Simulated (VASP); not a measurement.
# AlGa3N4 (Cm) in VASP: a series of runs

AlGa3N4 is run at these levels: PBEsol; tasks: single point.

All numbers are computed with VASP 6.6.1; they aren't measurements. Logs are shortened: lines on timing, memory, paths and dates and some standing lists are left out, and cuts for length are marked.

## 1. The cell of the first run

The structure is monoclinic, space group Cm (No. 8). Conventional cell: a = 6.318 Å, b = 6.318 Å, c = 4.468 Å, α = 90.00°, β = 90.00°, γ = 90.00°. Al (site symmetry m) has 4 N at 1.90 Å within 2.5 Å. Within 2.5 Å of Ga (site symmetry m) lie 4 N at 1.87 to 2.03 Å. Within 2.5 Å of Ga (site symmetry 1) lie 4 N at 1.87 to 2.03 Å. N (site symmetry 1) has 3 Ga at 1.87 to 2.03 Å and 1 Al at 1.90 Å within 2.5 Å. Within 2.5 Å of N (site symmetry m) lie 1 Al at 1.90 Å and 3 Ga at 1.95 to 2.03 Å. N (site symmetry m) has 3 Ga at 1.87 to 1.95 Å and 1 Al at 1.90 Å within 2.5 Å.

## 2. Single point, PBEsol (all Ga atoms moved -0.100 Å, as atom 2 along Cartesian [1 -1 0])

The input, INCAR:

```
ALGO     = Normal         # electronic algorithm
EDIFF    = 1E-6           # SCF threshold, eV
ENCUT    = 520            # plane-wave cutoff, eV
GGA      = PS             # functional
ISIF     = 2              # what is computed and relaxed
ISMEAR   = 0              # smearing method
LASPH    = T              # aspherical terms in the spheres
LCHARG   = F              # write CHGCAR
LREAL    = F              # projectors in reciprocal space
LWAVE    = F              # write WAVECAR
NBANDS   = 41             # bands
NELM     = 100            # most SCF steps
PREC     = Accurate       # precision mode
SIGMA    = 0.05           # smearing width, eV
```

The input, KPOINTS:

```
k-points
0
Gamma
  6 6 6
```

The input, POSCAR:

```
AlGa3N4
1.0
    4.4676279261      0.0000000000      0.0000000000
    0.0000000000      4.4676279261      0.0000000000
    0.0000000000      0.0000000000      4.4676279261
Al Ga N
1 3 4
Direct
    0.0000000000      0.0000000000      0.0000000000
    0.4841726573      0.5158273427      0.0000000000
    0.4841726573      0.0158273427      0.5000000000
   -0.0158273427      0.5158273427      0.5000000000
    0.7550309220      0.7550309220      0.2449690780
    0.7550309220      0.2449690780      0.7550309220
    0.2449690780      0.7550309220      0.7550309220
    0.2449690780      0.2449690780      0.2449690780
```

Potentials or basis: VASP PAW PBE potentials, release 64 (Al, Ga_d, N).

Run with:

```console
$ cat potpaw_PBE.64/Al/POTCAR potpaw_PBE.64/Ga_d/POTCAR potpaw_PBE.64/N/POTCAR > POTCAR
$ mpirun -np 1 vasp_std > vasp.out
```

OUTCAR:

```text
EDIFF = 1E-6
   ENCUT = 520
   GGA = PS
   ISIF = 2
   ISMEAR = 0
   LASPH = T
   LREAL = F
   NELM = 100
   PREC = Accurate

 ion  position               nearest neighbor table
   1  0.000  0.000  0.000-   5 1.90   6 1.90   7 1.90   8 1.90   2 3.06   3 3.11   4 3.11   3 3.11
                             4 3.11
   2  0.484  0.516  0.000-   7 1.87   5 1.95   8 1.95   6 2.03   1 3.06
   3  0.484  0.016  0.500-   8 1.87   7 1.95   6 1.95   5 2.03   1 3.11   1 3.11
   4  0.984  0.516  0.500-   5 1.87   7 1.95   6 1.95   8 2.03   1 3.11   1 3.11
   5  0.755  0.755  0.245-   4 1.87   1 1.90   2 1.95   3 2.03
   6  0.755  0.245  0.755-   1 1.90   3 1.95   4 1.95   2 2.03
   7  0.245  0.755  0.755-   2 1.87   1 1.90   3 1.95   4 1.95
   8  0.245  0.245  0.245-   3 1.87   1 1.90   2 1.95   4 2.03

  LATTYP: Found a simple cubic cell.
 ALAT       =     4.4676279261

  Lattice vectors:

 A1 = (   4.4676279261,   0.0000000000,   0.0000000000)
 A2 = (   0.0000000000,   4.4676279261,   0.0000000000)
 A3 = (   0.0000000000,   0.0000000000,   4.4676279261)

Analysis of symmetry for initial positions (statically):
=====================================================================
 Subroutine PRICEL returns:
 Original cell was already a primitive cell.

 Routine SETGRP: Setting up the symmetry group for a
 simple cubic supercell.

 Subroutine GETGRP returns: Found  2 space group operations
 (whereof  2 operations were pure point group operations)
 out of a pool of 48 trial point group operations.

The static configuration has the point symmetry C_1h.

Analysis of symmetry for dynamics (positions and initial velocities):
=====================================================================
 Subroutine PRICEL returns:
 Original cell was already a primitive cell.

 Routine SETGRP: Setting up the symmetry group for a
 simple cubic supercell.

 Subroutine GETGRP returns: Found  2 space group operations
 (whereof  2 operations were pure point group operations)
 out of a pool of 48 trial point group operations.

The dynamic configuration has the point symmetry C_1h.

 Subroutine INISYM returns: Found  2 space group operations
 (whereof  2 operations are pure point group operations),
 and found     1 'primitive' translations

----------------------------------------------------------------------------------------

                                     Primitive cell

  volume of cell :      89.1725

  direct lattice vectors                    reciprocal lattice vectors
     4.467627926  0.000000000  0.000000000     0.223832427  0.000000000  0.000000000
     0.000000000  4.467627926  0.000000000     0.000000000  0.223832427  0.000000000
     0.000000000  0.000000000  4.467627926     0.000000000  0.000000000  0.223832427

  length of vectors
     4.467627926  4.467627926  4.467627926     0.223832427  0.223832427  0.223832427

  position of ions in fractional coordinates (direct lattice)
     0.000000000  0.000000000  0.000000000
     0.484172657  0.515827343  0.000000000
     0.484172657  0.015827343  0.500000000
     0.984172657  0.515827343  0.500000000
     0.755030922  0.755030922  0.244969078
     0.755030922  0.244969078  0.755030922
     0.244969078  0.755030922  0.755030922
     0.244969078  0.244969078  0.244969078

  ion indices of the primitive-cell ions
   primitive index   ion index
                 1           1
                 2           2
                 3           3
                 4           4
                 5           5
                 6           6
                 7           7
                 8           8

----------------------------------------------------------------------------------------

 KPOINTS: k-points

Automatic generation of k-mesh.
 Grid dimensions read from file:
 generate k-points for:    6    6    6

 Generating k-lattice:

  Cartesian coordinates                     Fractional coordinates (reciprocal lattice)
     0.037305404  0.000000000  0.000000000     0.166666667  0.000000000  0.000000000
     0.000000000  0.037305404  0.000000000     0.000000000  0.166666667  0.000000000
     0.000000000  0.000000000  0.037305404     0.000000000  0.000000000  0.166666667

  Length of vectors
     0.037305404  0.037305404  0.037305404

  Shift w.r.t. Gamma in fractional coordinates (k-lattice)
     0.000000000  0.000000000  0.000000000

 Subroutine IBZKPT returns following result:
 ===========================================

 Found     68 irreducible k-points:

 Following reciprocal coordinates:
            Coordinates               Weight
  0.000000  0.000000  0.000000      1.000000
  0.166667  0.000000  0.000000      4.000000
  0.000000  0.000000  0.166667      2.000000
  0.333333  0.000000  0.000000      4.000000
  0.000000  0.000000  0.333333      2.000000
  0.500000  0.000000  0.000000      2.000000
[... 16 lines left out ...]
  0.333333  0.000000  0.333333      4.000000
 -0.333333  0.333333  0.000000      2.000000
[... 44 lines left out ...]
   GGA     = PS    functional components
   LHFCALC =     F    Hartree Fock is set to
   AEXX    =    0.0000 exact exchange contribution
   IVDW    =     0    specifies the selected vdW correction
   LEPSILON=     F    determine dielectric tensor
   LRPA    =     F    only Hartree local field effects (RPA)
 non-spin polarized calculation
 Gauss-broadening in eV      SIGMA  =   0.05
  energy-cutoff  :      520.00
  volume of cell :       89.17
 maximum number of plane-waves:      2469
 NGX is ok and might be reduce to    36

 number of electron      61.9999973 magnetization

 Free energy of the ion-electron system (eV)
  ---------------------------------------------------
  ext. energy  EPLUGINS =         0.00000000
  ---------------------------------------------------
  free energy    TOTEN  =       -54.75729041 eV

  energy without entropy =      -54.75729041  energy(sigma->0) =      -54.75729041

 E-fermi :   5.6860     XC(G=0): -11.7424

 val. band max:        5.4854086698   @ k =   0.0000   0.0000   0.0000
 cond. band min:       7.5956035259   @ k =   0.0000   0.0000   0.0000
 fundamental gap:      2.1101948561
 Fermi energy:         5.6859756047

 k-point     1 :       0.0000    0.0000    0.0000
  band No.  band energies     occupation
      1     -10.4267      2.00000
      2      -9.2262      2.00000
      3      -9.1197      2.00000
      4      -8.9405      2.00000
      5      -7.8216      2.00000
      6      -7.8166      2.00000
[... 33 lines left out ...]
     40      16.0701      0.00000
     41      16.2582      0.00000

 k-point     2 :       0.1667    0.0000    0.0000
  band No.  band energies     occupation
      1     -10.3178      2.00000
      2      -9.2391      2.00000
      3      -9.1384      2.00000
      4      -8.9471      2.00000
      5      -7.8196      2.00000
      6      -7.8091      2.00000
[... 33 lines left out ...]
     40      16.2399      0.00000
     41      16.6190      0.00000

 k-point     3 :       0.0000    0.0000    0.1667
  band No.  band energies     occupation
      1     -10.3159      2.00000
      2      -9.2527      2.00000
      3      -9.1208      2.00000
      4      -8.9528      2.00000
      5      -7.8238      2.00000
      6      -7.8000      2.00000
[... 33 lines left out ...]
     40      16.2853      0.00000
     41      16.4430      0.00000

 k-point     4 :       0.3333    0.0000    0.0000
  band No.  band energies     occupation
      1     -10.0323      2.00000
      2      -9.3212      2.00000
      3      -9.1754      2.00000
      4      -8.9612      2.00000
      5      -7.8069      2.00000
      6      -7.7831      2.00000
[... 825 lines left out ...]
     40      15.2232      0.00000
     41      15.2855      0.00000

 k-point    23 :       0.3333    0.0000    0.3333
  band No.  band energies     occupation
      1      -9.7513      2.00000
      2      -9.3378      2.00000
      3      -9.2144      2.00000
      4      -9.0091      2.00000
      5      -7.8020      2.00000
      6      -7.7885      2.00000
[... 33 lines left out ...]
     40      14.7365      0.00000
     41      15.2779      0.00000

 k-point    24 :      -0.3333    0.3333    0.0000
  band No.  band energies     occupation
      1      -9.7699      2.00000
      2      -9.3132      2.00000
      3      -9.2296      2.00000
      4      -9.0042      2.00000
      5      -7.8069      2.00000
      6      -7.7852      2.00000
[... 33 lines left out ...]
     40      15.0133      0.00000
     41      15.2739      0.00000

 [... further k-points ...]

------------------------ aborting loop because EDIFF is reached ----------------------------------------

  FORCE on cell =-STRESS in cart. coord.  units (eV):
  Direction    XX          YY          ZZ          XY          YZ          ZX
  --------------------------------------------------------------------------------------
  -------------------------------------------------------------------------------------
  Total        0.2396975      0.2396975      0.5902960     -0.5825024     -1.8269188      1.8269192
  in kB        4.3066849      4.3066849     10.6059465    -10.4659184    -32.8245536     32.8245608
  external PRESSURE =       6.4064388 kB  Pullay stress =       0.0000000 kB

 VOLUME and BASIS-vectors are now :
 -----------------------------------------------------------------------------
  energy-cutoff  :      520.00
  volume of cell :       89.17
      direct lattice vectors                 reciprocal lattice vectors
     4.467627926  0.000000000  0.000000000     0.223832427  0.000000000  0.000000000
     0.000000000  4.467627926  0.000000000     0.000000000  0.223832427  0.000000000
     0.000000000  0.000000000  4.467627926     0.000000000  0.000000000  0.223832427

 POSITION                                       TOTAL-FORCE (eV/Angst)
 -----------------------------------------------------------------------------------
      0.00000      0.00000      0.00000        -0.388857      0.388857      0.008887
      2.16310      2.30452      0.00000         1.202425     -1.202425      0.262905
      2.16310      0.07071      2.23381         1.197777     -0.596971      0.261781
      4.39692      2.30452      2.23381         0.596971     -1.197777      0.261781
      3.37320      3.37320      1.09443        -0.798920      0.782293     -0.244433
      3.37320      1.09443      3.37320        -0.423180      0.423180      0.136111
      1.09443      3.37320      3.37320        -0.603924      0.603924     -0.442600
      1.09443      1.09443      1.09443        -0.782293      0.798920     -0.244433
 -----------------------------------------------------------------------------------
    total drift:                               -0.000312      0.000311      0.000021

  FREE ENERGIE OF THE ION-ELECTRON SYSTEM (eV)
  ---------------------------------------------------
  free  energy   TOTEN  =       -54.7572904126 eV

  energy  without entropy=      -54.7572904126  energy(sigma->0) =      -54.75729041
```

Wall time 6.3 min (1 thread of Oxide Virtual Turin-like, shared host); peak memory 0.3 GiB.

What came out:

| Quantity | Value |
| --- | --- |
| Free energy | -54.7573 eV |
| Pressure | 0.6 GPa |
| Largest force | 1.721 eV/Å |
| Band gap on the k mesh | 2.11 eV |

Forces in eV/Å, atoms in the order of the input:
```
Al  -0.389  0.389  0.009
Ga   1.202 -1.202  0.263
Ga   1.198 -0.597  0.262
Ga   0.597 -1.198  0.262
N   -0.799  0.782 -0.244
N   -0.423  0.423  0.136
N   -0.604  0.604 -0.443
N   -0.782  0.799 -0.244
```

Levels at points of the mesh, in eV from the valence-band top:
```csv
k point,band 29,band 30,band 31,band 32,band 33,band 34
"(0.00, 0.00, 0.00)",-0.35,-0.16,0.00,2.11,2.92,3.14
"(0.50, 0.00, 0.00)",-1.67,-1.50,-1.16,4.59,4.82,5.85
"(0.00, 0.00, 0.50)",-1.61,-1.36,-1.33,4.64,4.73,5.95
"(0.50, 0.50, 0.00)",-1.09,-1.04,-0.77,6.48,6.61,6.66
"(0.00, 0.50, 0.50)",-1.11,-1.09,-0.67,6.46,6.61,6.65
"(0.50, 0.50, 0.50)",-0.83,-0.61,-0.57,4.65,4.74,4.85
```

Caveat: the cell differs from its parent crystal (all Ga atoms moved -0.100 Å, as atom 2 along Cartesian [1 -1 0]); the PAW data sets were made with another functional, which shifts forces and pressure a little.

## 3. Single point, PBEsol (all Ga atoms moved +0.075 Å, as atom 2 along Cartesian [1 -1 0])

The input, INCAR:

```
SYSTEM = AlGa3N4
ALGO = Normal ; EDIFF = 1E-7
ENCUT = 520 ; GGA = PS
ISIF = 2 ; ISMEAR = 0
LASPH = .True. ; LCHARG = .False.
LREAL = .False. ; LWAVE = .False.
NBANDS = 41 ; NELM = 60
PREC = Accurate ; SIGMA = 0.05
```

The input, KPOINTS:

```
k-points
0
Gamma
  6 6 6
  0 0 0
```

Changes to POSCAR since step 2:

```diff
@@ -9,5 +9,5 @@
     0.0000000000      0.0000000000      0.0000000000
-    0.4841726573      0.5158273427      0.0000000000
-    0.4841726573      0.0158273427      0.5000000000
-   -0.0158273427      0.5158273427      0.5000000000
+    0.5118705070      0.4881294930      0.0000000000
+    0.5118705070     -0.0118705070      0.5000000000
+    0.0118705070      0.4881294930      0.5000000000
     0.7550309220      0.7550309220      0.2449690780
```

Potentials or basis: VASP PAW PBE potentials, release 64 (Al, Ga_d, N).

Run with:

```console
$ cat potpaw_PBE.64/Al/POTCAR potpaw_PBE.64/Ga_d/POTCAR potpaw_PBE.64/N/POTCAR > POTCAR
$ mpirun -np 1 vasp_std > vasp.out
```

It took 6.8 min on 1 thread of Oxide Virtual Turin-like, shared host; peak memory 0.3 GiB.

It converged, with:

```yaml
Free_energy: -54.8497 eV
Pressure: 0.3 GPa
Largest_force: 1.276 eV/Å
Band_gap_on_the_k_mesh: 2.16 eV
```

Forces on the atoms (eV/Å):
```
Al   0.292 -0.292  0.005
Ga  -0.896  0.896  0.147
Ga  -0.894  0.443  0.147
Ga  -0.443  0.894  0.147
N    0.582 -0.596 -0.135
N    0.431 -0.431 -0.300
N    0.334 -0.334  0.123
N    0.596 -0.582 -0.135
```

Stress tensor (GPa, compression positive):
```
 0.18 -0.59 -2.43
-0.59  0.18  2.43
-2.43  2.43  0.53
```

Levels at points of the mesh, in eV from the valence-band top:
```tsv
k point	band 29	band 30	band 31	band 32	band 33	band 34
(0.00, 0.00, 0.00)	-0.26	-0.12	0.00	2.16	3.02	3.19
(0.50, 0.00, 0.00)	-1.62	-1.44	-1.17	4.66	4.85	5.92
(0.00, 0.00, 0.50)	-1.59	-1.32	-1.31	4.70	4.79	6.00
(0.50, 0.50, 0.00)	-1.06	-1.02	-0.74	6.53	6.67	6.70
(0.00, 0.50, 0.50)	-1.07	-1.06	-0.68	6.52	6.67	6.70
(0.50, 0.50, 0.50)	-0.81	-0.64	-0.61	4.72	4.79	4.87
```

Caveat: the cell differs from its parent crystal (all Ga atoms moved +0.075 Å, as atom 2 along Cartesian [1 -1 0]); the PAW data sets were made with another functional, which shifts forces and pressure a little.

## 4. Single point, PBEsol (all Ga atoms moved -0.050 Å, as atom 2 along Cartesian [1 -1 0])

The input, INCAR:

```
SYSTEM = AlGa3N4
PREC     = Accurate       ! precision mode
ENCUT    = 520            ! plane-wave cutoff, eV
EDIFF    = 1E-6           ! SCF threshold, eV
ISMEAR   = 0              ! smearing method
SIGMA    = 0.05           ! smearing width, eV
LREAL    = .FALSE.        ! projectors in reciprocal space
LASPH    = .TRUE.         ! aspherical terms in the spheres
NELM     = 80             ! most SCF steps
ALGO     = Normal         ! electronic algorithm
ISIF     = 2              ! what is computed and relaxed
LWAVE    = .FALSE.        ! write WAVECAR
LCHARG   = .FALSE.        ! write CHGCAR
GGA      = PS             ! functional
NBANDS   = 41             ! bands
```

The input, KPOINTS:

```
regular mesh
0
G
  6 6 6
  0 0 0
```

Changes to POSCAR since step 3:

```diff
@@ -9,5 +9,5 @@
     0.0000000000      0.0000000000      0.0000000000
-    0.5118705070      0.4881294930      0.0000000000
-    0.5118705070     -0.0118705070      0.5000000000
-    0.0118705070      0.4881294930      0.5000000000
+    0.4920863287      0.5079136713      0.0000000000
+    0.4920863287      0.0079136713      0.5000000000
+   -0.0079136713      0.5079136713      0.5000000000
     0.7550309220      0.7550309220      0.2449690780
```

Run with:

```console
$ cat potpaw_PBE.64/Al/POTCAR potpaw_PBE.64/Ga_d/POTCAR potpaw_PBE.64/N/POTCAR > POTCAR
$ mpirun -np 1 vasp_std > vasp.out
```

It took 6 min on 1 thread of Oxide Virtual Turin-like, shared host; peak memory 0.29 GiB.

Results (log left out):

* Free energy: -54.9154 eV
* Pressure: 0.0 GPa
* Largest force: 0.843 eV/Å
* Band gap on the k mesh: 2.22 eV

Forces in eV/Å, atoms in the order of the input:
```
Al  -0.194  0.194  0.002
Ga   0.595 -0.595  0.065
Ga   0.594 -0.293  0.065
Ga   0.293 -0.594  0.065
N   -0.396  0.385 -0.057
N   -0.234  0.234  0.097
N   -0.272  0.272 -0.181
N   -0.385  0.396 -0.057
```

Stress tensor (GPa, compression positive):
```
-0.02 -0.26  1.61
-0.26 -0.02 -1.61
 1.61 -1.61  0.13
```

Levels at points of the mesh, in eV from the valence-band top:
```
           k point  band 28  band 29  band 30  band 31  band 32  band 33  band 34  band 35
(0.00, 0.00, 0.00)    -2.50    -0.18    -0.08     0.00     2.22     3.13     3.24     3.37
(0.50, 0.00, 0.00)    -1.59    -1.57    -1.37    -1.18     4.73     4.87     6.00     6.10
(0.00, 0.00, 0.50)    -1.57    -1.56    -1.28    -1.28     4.75     4.84     6.05     6.07
(0.50, 0.50, 0.00)    -1.10    -1.02    -1.00    -0.71     6.57     6.73     6.75     7.16
(0.00, 0.50, 0.50)    -1.12    -1.03    -1.02    -0.68     6.57     6.73     6.75     7.11
(0.50, 0.50, 0.50)    -0.91    -0.79    -0.66    -0.64     4.79     4.84     4.89     6.10
```

Caveat: the cell differs from its parent crystal (all Ga atoms moved -0.050 Å, as atom 2 along Cartesian [1 -1 0]); the PAW data sets were made with another functional, which shifts forces and pressure a little.

## 5. Summary

| cell | gap on the mesh (eV) | pressure (GPa) | largest force (eV/Å) |
| --- | --- | --- | --- |
| as given, atomic positions A | 2.11 | 0.6 | 1.72 |
| as given, atomic positions B | 2.16 | 0.3 | 1.28 |
| as given, atomic positions C | 2.22 | 0.0 | 0.84 |

Alike in all rows: task single point; level PBEsol; potentials or basis VASP PAW PBE potentials, release 64 (Al, Ga_d, N); no spin polarisation; k mesh 6 × 6 × 6; cutoff (eV) 520; smearing gaussian 0.05 eV.

Caveats: the PAW data sets were made with another functional, which shifts forces and pressure a little.

Total energies depend on the potentials used, so only differences within one code and one set of settings carry meaning.
